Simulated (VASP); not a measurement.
**KTaO3: single point with PBEsol**

The system is KTaO3.

```
K Ta O
1.0
     3.38755    0.00000    0.00000
     0.00000    3.98536    0.00000
     0.00000    0.00000    3.54697
K Ta O
1 1 3
Cartesian
  1.6938 1.9927 1.7735
  0.0000 0.0000 0.0000
  1.6938 0.0000 0.0000
  0.0000 1.9927 0.0000
  0.0000 0.0000 1.7735
```

This cell differs from its parent crystal: normal strain along x -0.1500, normal strain along z -0.1100.

```
Program             : VASP 6.6.1
Task                : single point
Functional          : PBEsol
Potentials or basis : VASP PAW PBE potentials, release 64 (K_sv, Ta_sv_GW, O)
Cutoff              : 700 eV
k mesh              : 8 × 8 × 8
Occupations         : gaussian, width 0.05 eV
Spin                : no spin polarisation
```

The pressure is 123.1 GPa. The band gap on the k mesh is 1.67 eV.

Stress tensor (GPa, compression positive):
```
199.29   0.00   0.00
  0.00  33.15   0.00
  0.00   0.00 136.94
```

Levels at points of the mesh, in eV from the valence-band top:
| k point | band 16 | band 17 | band 18 | band 19 | band 20 | band 21 | band 22 | band 23 | band 24 | band 25 |
| --- | --- | --- | --- | --- | --- | --- | --- | --- | --- | --- |
| (0.00, 0.00, 0.00) | -1.51 | -1.35 | -1.26 | -0.61 | 0.00 | 1.67 | 1.85 | 2.05 | 6.43 | 6.67 |
| (0.50, 0.00, 0.00) | -3.69 | -2.72 | -2.54 | -1.42 | -0.78 | 2.23 | 7.68 | 7.77 | 7.78 | 9.68 |
| (0.00, 0.50, 0.00) | -3.06 | -2.46 | -2.44 | -0.85 | -0.10 | 2.21 | 4.77 | 4.79 | 8.19 | 9.65 |
| (0.50, 0.50, 0.00) | -3.50 | -2.93 | -2.72 | -1.08 | -1.03 | 4.95 | 7.73 | 8.37 | 9.59 | 11.00 |
| (0.00, 0.00, 0.50) | -3.96 | -2.60 | -2.22 | -1.48 | -0.08 | 2.24 | 6.74 | 6.76 | 7.57 | 9.48 |
| (0.50, 0.00, 0.50) | -5.41 | -1.88 | -1.39 | -1.29 | -0.86 | 6.87 | 7.75 | 8.24 | 9.36 | 11.29 |
| (0.00, 0.50, 0.50) | -3.36 | -3.30 | -3.26 | -0.99 | -0.21 | 4.90 | 6.76 | 7.45 | 9.50 | 10.39 |
| (0.50, 0.50, 0.50) | -5.66 | -4.86 | -0.81 | -0.57 | -0.57 | 8.00 | 8.11 | 8.25 | 8.95 | 9.91 |

It took 2.7 min on 1 thread of Intel(R) Xeon(R) 6975P-C (Granite Rapids), with other jobs on the host, peak memory 0.37 GiB.

Caveat: the cell differs from its parent crystal (normal strain along x -0.1500, normal strain along z -0.1100); the stress differs along the axes, from 33 to 199 GPa; the PAW data sets were made with another functional, which shifts forces and pressure a little; spin-orbit coupling is left out, which moves the levels of the heavy elements. A k mesh can miss the band edges.
